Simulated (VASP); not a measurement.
# Te2Mo (P6_3/mmc) in VASP: a series of runs, part 2 of 2

VASP 6.6.1. The steps go on from the part before.

## 3. Single point, PBEsol

File INCAR:

```
SYSTEM = Te2Mo
PREC = Accurate
ENCUT = 500
EDIFF = 1E-6
ISMEAR = 1
SIGMA = 0.1
LREAL = .FALSE.
LASPH = .TRUE.
NELM = 120
ALGO = Normal
ISIF = 2
LWAVE = .FALSE.
LCHARG = .TRUE.
GGA = PS
LELF = .TRUE.
LVHAR = .TRUE.
ISYM = 0
NBANDS = 35
GGA_COMPAT = .FALSE.
```

File KPOINTS:

```
Automatic mesh
0
Gamma
  8 8 2
  0.5 0.5 0.5
```

File POSCAR:

```
Te2Mo
1.0
    3.5182000000      0.0000000000      0.0000000000
   -1.7591000000      3.0468505800      0.0000000000
    0.0000000000      0.0000000000     13.9736000000
Te Mo
4 2
Direct
    0.3333333300      0.6666666700      0.6210000000
    0.6666666700      0.3333333300      0.1210000000
    0.3333333300      0.6666666700      0.8790000000
    0.6666666700      0.3333333300      0.3790000000
    0.3333333300      0.6666666700      0.2500000000
    0.6666666700      0.3333333300      0.7500000000
```

Potentials or basis: VASP PAW PBE potentials, release 64 (Te, Mo_sv).

Started as:

```
$ cat potpaw_PBE.64/Te/POTCAR potpaw_PBE.64/Mo_sv/POTCAR > POTCAR
$ mpirun -np 1 vasp_std > vasp.out
```

OUTCAR:

```text
SYSTEM = Te2Mo
   PREC = Accurate
   ENCUT = 500
   EDIFF = 1E-6
   ISMEAR = 1
   LREAL = .FALSE.
   LASPH = .TRUE.
   NELM = 120
   ISIF = 2
   GGA = PS
   ISYM = 0

 ion  position               nearest neighbor table
   1  0.333  0.667  0.621-   6 2.72   6 2.72   6 2.72   3 3.61
   2  0.667  0.333  0.121-   5 2.72   5 2.72   5 2.72   4 3.61
   3  0.333  0.667  0.879-   6 2.72   6 2.72   6 2.72   1 3.61
   4  0.667  0.333  0.379-   5 2.72   5 2.72   5 2.72   2 3.61
[... 1083 lines left out ...]
  -------------------------------------------------------------------------------------
  Total       -1.1864924     -1.1865001     -0.5312098      0.0000088     -0.0000184     -0.0000087
  in kB      -12.6909914    -12.6910738     -5.6819408      0.0000937     -0.0001969     -0.0000929
  external PRESSURE =     -10.3546687 kB  Pullay stress =       0.0000000 kB

 VOLUME and BASIS-vectors are now :
 -----------------------------------------------------------------------------
  energy-cutoff  :      500.00
  volume of cell :      149.79
      direct lattice vectors                 reciprocal lattice vectors
     3.518200000  0.000000000  0.000000000     0.284236257  0.164103879  0.000000000
    -1.759100000  3.046850580  0.000000000     0.000000000  0.328207759  0.000000000
     0.000000000  0.000000000 13.973600000     0.000000000  0.000000000  0.071563520

 POSITION                                       TOTAL-FORCE (eV/Angst)
 -----------------------------------------------------------------------------------
     -0.00000      2.03123      8.67761         0.000000     -0.000000      0.060173
      1.75910      1.01562      1.69081        -0.000000      0.000000      0.059974
     -0.00000      2.03123     12.28279        -0.000000     -0.000000     -0.060174
      1.75910      1.01562      5.29599        -0.000000     -0.000000     -0.059974
     -0.00000      2.03123      3.49340         0.000001     -0.000000     -0.000001
      1.75910      1.01562     10.48020        -0.000000      0.000000      0.000001
 -----------------------------------------------------------------------------------
    total drift:                               -0.000000      0.000000      0.000002

  FREE ENERGIE OF THE ION-ELECTRON SYSTEM (eV)
  ---------------------------------------------------
  free  energy   TOTEN  =       -39.3892921282 eV

  energy  without entropy=      -39.3903251131  energy(sigma->0) =      -39.38963646
```

stdout:

```text
POSCAR found type information on POSCAR TeMo
 POSCAR found :  2 types and       6 ions
 scaLAPACK will be used
 -----------------------------------------------------------------------------
|                                                                             |
|                                                                             |
|     You enforced a specific xc type in the INCAR file but a different       |
|     I HOPE YOU KNOW WHAT YOU ARE DOING!                                     |
|                                                                             |
 -----------------------------------------------------------------------------

 LDA part: xc-table for (Slater+PW92), standard interpolation
 POSCAR, INCAR and KPOINTS ok, starting setup
 FFT: planning ... GRIDC
 FFT: planning ... GRID_SOFT
 FFT: planning ... GRID
 WAVECAR not read
 entering main loop
```

It took 31 min on 1 thread of Oxide Virtual Turin-like, shared host; peak memory 0.79 GiB.

What came out:

```yaml
Free_energy: -39.3893 eV
Pressure: -1.0 GPa
Largest_force: 0.060 eV/Å
Band_gap_on_the_k_mesh: 0.85 eV (least direct gap 1.14 eV)
```

Forces on the atoms (eV/Å):
```
Te   0.000  0.000  0.060
Te   0.000  0.000  0.060
Te   0.000  0.000 -0.060
Te   0.000  0.000 -0.060
Mo   0.000  0.000  0.000
Mo   0.000  0.000  0.000
```

Stress tensor (GPa, compression positive):
```
-1.27  0.00  0.00
 0.00 -1.27  0.00
 0.00  0.00 -0.57
```

Caveat: the PAW data sets were made with another functional, which shifts forces and pressure a little; spin-orbit coupling is left out, which moves the levels of the heavy elements; a shifted mesh leaves out Γ, where band edges can lie; this functional lacks dispersion, which binds layers or chains, so the pressure and a relaxed spacing across them are unreliable. A k mesh can miss the band edges.

## 4. Single point, PBEsol

File INCAR:

```
SYSTEM = Te2Mo
PREC = Accurate
ENCUT = 500
EDIFF = 1E-6
ISMEAR = 1
SIGMA = 0.05
LREAL = .FALSE.
LASPH = .TRUE.
NELM = 120
ALGO = Normal
ISIF = 2
LWAVE = .FALSE.
LCHARG = .FALSE.
GGA = PS
NBANDS = 35
ISYM = 0
GGA_COMPAT = .FALSE.
```

KPOINTS is that of step 3.

POSCAR is that of step 3.

Started as:

```
$ cat potpaw_PBE.64/Te/POTCAR potpaw_PBE.64/Mo_sv/POTCAR > POTCAR
$ mpirun -np 1 vasp_std > vasp.out
```

Run time: 31 min. Hardware: 1 thread of Oxide Virtual Turin-like, shared host; peak memory 0.79 GiB.

Results (log left out):

```yaml
Free_energy: -39.3897 eV
Pressure: -1.0 GPa
Largest_force: 0.059 eV/Å
Band_gap_on_the_k_mesh: 0.85 eV (least direct gap 1.14 eV)
```

Forces on the atoms (eV/Å):
```
Te   0.000  0.000  0.059
Te   0.000  0.000  0.059
Te   0.000  0.000 -0.059
Te   0.000  0.000 -0.059
Mo   0.000  0.000  0.000
Mo   0.000  0.000  0.000
```

Stress tensor (GPa, compression positive):
```
-1.27  0.00  0.00
 0.00 -1.27  0.00
 0.00  0.00 -0.56
```

Levels at points of the mesh, in eV from the valence-band top:
| k point | band 24 | band 25 | band 26 | band 27 | band 28 | band 29 |
| --- | --- | --- | --- | --- | --- | --- |
| (0.06, 0.06, 0.25) | -0.98 | -0.11 | -0.04 | 2.44 | 2.45 | 2.57 |

Caveat: the PAW data sets were made with another functional, which shifts forces and pressure a little; spin-orbit coupling is left out, which moves the levels of the heavy elements; a shifted mesh leaves out Γ, where band edges can lie; this functional lacks dispersion, which binds layers or chains, so the pressure and a relaxed spacing across them are unreliable.

## 5. The runs side by side

```tsv
smearing	gap on the mesh (eV)	pressure (GPa)	largest force (eV/Å)
methfessel-paxton 0.117 eV	0.85	-1.0	0.06
methfessel-paxton 0.1 eV	0.85	-1.0	0.06
methfessel-paxton 0.05 eV	0.85	-1.0	0.06
```

Alike in all rows: task single point; level PBEsol; potentials or basis VASP PAW PBE potentials, release 64 (Te, Mo_sv); no spin polarisation; cell as given; k mesh 8 × 8 × 2, shifted; cutoff (eV) 500.

Caveats: the PAW data sets were made with another functional, which shifts forces and pressure a little; spin-orbit coupling is left out, which moves the levels of the heavy elements; a shifted mesh leaves out Γ, where band edges can lie; this functional lacks dispersion, which binds layers or chains, so the pressure and a relaxed spacing across them are unreliable.

Absolute energies hang on the potentials; compare differences alone.
